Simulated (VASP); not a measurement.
Input of a VASP 6.6.1 run:

INCAR

```
PREC     = Accurate       # precision mode
ENCUT    = 400            # plane-wave cutoff, eV
EDIFF    = 1E-6           # SCF threshold, eV
ISMEAR   = 0              # smearing method
SIGMA    = 0.02           # smearing width, eV
LREAL    = False          # projectors in reciprocal space
LASPH    = True           # aspherical terms in the spheres
NELM     = 120            # most SCF steps
ALGO     = Normal         # electronic algorithm
ISIF     = 2              # what is computed and relaxed
LWAVE    = False          # write WAVECAR
LCHARG   = False          # write CHGCAR
LDIPOL   = True         
IDIPOL   = 3            
DIPOL    = 0.5 0.5 0.500
GGA      = PE             # functional
IVDW     = 12             # dispersion correction
NBANDS   = 20             # bands
GGA_COMPAT= False        
NELMDL   = -8
```

The input KPOINTS:

```
Automatic mesh
0
Gamma
  9 9 1
```

The input POSCAR:

```
Te2Mo
1.0
    3.5050000000      0.0000000000      0.0000000000
   -1.7525000000      3.0354190403      0.0000000000
    0.0000000000      0.0000000000     32.0000000000
Mo Te
1 2
Direct
    0.0000000000      0.0000000000      0.5000000000
    0.3333333333      0.6666666667      0.5567656250
    0.3333333333      0.6666666667      0.4432343750
```

Potentials or basis: VASP PAW PBE potentials, release 64 (Mo_sv, Te).

The run is started by

```console
$ cat potpaw_PBE.64/Mo_sv/POTCAR potpaw_PBE.64/Te/POTCAR > POTCAR
$ mpirun -np 1 vasp_std > vasp.out
```

(1) Predict the largest force.

(2) Estimate the band gap on the k mesh.

(3) What does it give for the dispersion energy per atom?

## Answers

(1) 0.015 eV/Å.

(2) 1.19 eV.

(3) -0.400 eV.

Caveat: spin-orbit coupling is left out, which moves the levels of the heavy elements.

Cost: the PBE+D3(BJ) single point behind this (3 atoms in its input) took 3.7 min of wall time on one MPI rank of Intel Xeon 8259CL. The host was shared, so the time is rough.
